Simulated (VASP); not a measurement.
# Al26InAs27 (a cell with a defect): single point with PBE

System: Al26InAs27 (a cell with a defect).

```xyz
54
Lattice="0.0000 8.4912 8.4912 8.4912 0.0000 8.4912 8.4912 8.4912 0.0000" Properties=species:S:1:pos:R:3 pbc="T T T"
In    0.0000    0.0000    0.0000
Al    2.8474    2.8474   -0.0033
Al    5.6438    5.6438   -0.0033
Al    2.8474   -0.0033    2.8474
Al    5.6623    2.8289    2.8289
Al    8.4945    5.6438    2.8474
Al    5.6438   -0.0033    5.6438
Al    8.4945    2.8474    5.6438
Al   11.3212    5.6612    5.6612
Al   -0.0033    2.8474    2.8474
Al    2.8289    5.6623    2.8289
Al    5.6438    8.4945    2.8474
Al    2.8289    2.8289    5.6623
Al    5.6623    5.6623    5.6623
Al    8.4912    8.4912    5.6605
Al    5.6438    2.8474    8.4945
Al    8.4912    5.6605    8.4912
Al   11.3219    8.4912    8.4912
Al   -0.0033    5.6438    5.6438
Al    2.8474    8.4945    5.6438
Al    5.6612   11.3212    5.6612
Al    2.8474    5.6438    8.4945
Al    5.6605    8.4912    8.4912
Al    8.4912   11.3219    8.4912
Al    5.6612    5.6612   11.3212
Al    8.4912    8.4912   11.3219
Al   11.3212   11.3212   11.3212
As    1.4940    1.4940    1.4940
As    4.2456    4.2456    1.4197
As    6.9972    6.9972    1.4940
As    4.2456    1.4197    4.2456
As    7.0715    4.2456    4.2456
As    9.9065    7.0759    4.2459
As    6.9972    1.4940    6.9972
As    9.9065    4.2459    7.0759
As   12.7365    7.0759    7.0759
As    1.4197    4.2456    4.2456
As    4.2456    7.0715    4.2456
As    7.0759    9.9065    4.2459
As    4.2456    4.2456    7.0715
As    7.0766    7.0766    7.0766
As    9.9058    9.9058    7.0766
As    7.0759    4.2459    9.9065
As    9.9058    7.0766    9.9058
As   12.7365    9.9065    9.9065
As    1.4940    6.9972    6.9972
As    4.2459    9.9065    7.0759
As    7.0759   12.7365    7.0759
As    4.2459    7.0759    9.9065
As    7.0766    9.9058    9.9058
As    9.9065   12.7365    9.9065
As    7.0759    7.0759   12.7365
As    9.9065    9.9065   12.7365
As   12.7368   12.7368   12.7368
```

| Item | Value |
| --- | --- |
| Program | VASP 6.6.1 |
| Task | single point |
| Functional | PBE |
| Potentials or basis | VASP PAW PBE potentials, release 64 (In_d, Al, As) |
| Cutoff | 520 eV |
| k mesh | 2 × 2 × 2 |
| Occupations | fermi-dirac, width 0.01 eV |
| Spin | no spin polarisation |
| Dipole correction | no |
| Further INCAR settings | LREAL = Auto; ALGO = Normal; EDIFF = 1e-06; NBANDS = 146 |

- Pressure: 3.4 GPa
- Largest force: 0.006 eV/Å
- Band gap on the k mesh: 1.41 eV

Forces on the atoms (eV/Å):
```
In   0.000  0.000  0.000
Al  -0.002 -0.002  0.001
Al   0.002  0.002  0.001
Al  -0.002  0.001 -0.002
Al   0.001 -0.001 -0.001
Al  -0.001  0.002 -0.002
Al   0.002  0.001  0.002
Al  -0.001 -0.002  0.002
Al   0.002 -0.002 -0.002
Al   0.001 -0.002 -0.002
Al  -0.001  0.001 -0.001
Al   0.002 -0.001 -0.002
Al  -0.001 -0.001  0.001
Al   0.001  0.001  0.001
Al   0.000  0.000  0.003
Al   0.002 -0.002 -0.001
Al   0.000  0.003  0.000
Al  -0.003  0.000  0.000
Al   0.001  0.002  0.002
Al  -0.002 -0.001  0.002
Al  -0.002  0.002 -0.002
Al  -0.002  0.002 -0.001
Al   0.003  0.000  0.000
Al   0.000 -0.003  0.000
Al  -0.002 -0.002  0.002
Al   0.000  0.000 -0.003
Al   0.002  0.002  0.002
As   0.000  0.000  0.000
As   0.000  0.000  0.001
As   0.000  0.000  0.000
As   0.000  0.001  0.000
As  -0.001  0.000  0.000
As  -0.001  0.001 -0.003
As   0.000  0.000  0.000
As  -0.001 -0.003  0.001
As   0.003  0.001  0.001
As   0.001  0.000  0.000
As   0.000 -0.001  0.000
As   0.001 -0.001 -0.003
As   0.000  0.000 -0.001
As   0.004  0.004  0.004
As  -0.004 -0.004  0.004
As   0.001 -0.003 -0.001
As  -0.004  0.004 -0.004
As   0.003 -0.001 -0.001
As   0.000  0.000  0.000
As  -0.003 -0.001  0.001
As   0.001  0.003  0.001
As  -0.003  0.001 -0.001
As   0.004 -0.004 -0.004
As  -0.001  0.003 -0.001
As   0.001  0.001  0.003
As  -0.001 -0.001  0.003
As   0.000  0.000  0.000
```

Levels at points of the mesh, in eV from the valence-band top:
```
           k point  band 110  band 111  band 112  band 113  band 114  band 115  band 116  band 117
(0.00, 0.00, 0.00)     -0.54      0.00      0.00      0.00      1.93      1.93      1.93      1.98
(0.50, 0.00, 0.00)     -0.31     -0.31     -0.22     -0.22      2.02      2.02      2.02      2.05
(0.50, 0.50, 0.00)     -0.42     -0.36     -0.31     -0.31      1.41      2.25      2.90      2.90
```

Wall time 48 min on 1 thread of Intel Xeon 8259CL, with other jobs on the host, peak memory 1.4 GiB.

Caveat: spin-orbit coupling is left out, which moves the levels of the heavy elements.
